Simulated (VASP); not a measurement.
Write the native input for VASP 6.6.1 that does the following.

* Task: single point
* Functional: PBE
* Potentials or basis: VASP PAW PBE potentials, release 64 (Sn_d, P)
* Cutoff: 500 eV
* k mesh: 4 × 4 × 4
* Occupations: gaussian, width 0.1 eV
* Spin: no spin polarisation
* Dipole correction: no
* Further INCAR settings: ALGO = Normal; EDIFF = 1e-06; NBANDS = 28

The structure of SnP5 lies in POSCAR:

```
SnP5
1.0
    0.0000000000      4.0100521500      4.0100521500
    4.0100521500      0.0000000000      4.0100521500
    4.0100521500      4.0100521500      0.0000000000
Sn P
1 5
Direct
    0.0000000000      0.0000000000      0.0000000000
    0.6247520300      0.1257439000      0.6247520300
    0.2500000000      0.2500000000      0.2500000000
    0.1257439000      0.6247520300      0.6247520300
    0.6247520300      0.6247520300      0.6247520300
    0.6247520300      0.6247520300      0.1257439000
```

The cell was generated, and may not be a known phase.

These files were run (other wordings do the same):

INCAR

```
PREC = Accurate
ENCUT = 500
EDIFF = 1E-6
ISMEAR = 0
SIGMA = 0.1
LREAL = F
LASPH = T
NELM = 120
ALGO = Normal
ISIF = 2
LWAVE = F
LCHARG = F
GGA = PE
NBANDS = 28
GGA_COMPAT = F
```

KPOINTS

```
regular mesh
0
Gamma
  4 4 4
```

Potentials or basis: VASP PAW PBE potentials, release 64 (Sn_d, P).

Run with:

```sh
$ cat potpaw_PBE.64/Sn_d/POTCAR potpaw_PBE.64/P/POTCAR > POTCAR
$ mpirun -np 1 vasp_std > vasp.out
```

It gave:

```yaml
Pressure: -12.1 GPa
Largest_force: 0.064 eV/Å
Band_gap_on_the_k_mesh: zero (an odd number of electrons rules out a gap without spin polarisation)
```

Caveat: the cell stands under tension; spin-orbit coupling is left out, which moves the levels of the heavy elements; an odd number of electrons without spin polarisation forces a metal; a magnetic or distorted state may lie lower.

Run time: 44 s on 1 thread of Oxide Virtual Turin-like Processor, with other jobs on the host, peak memory 0.22 GiB.
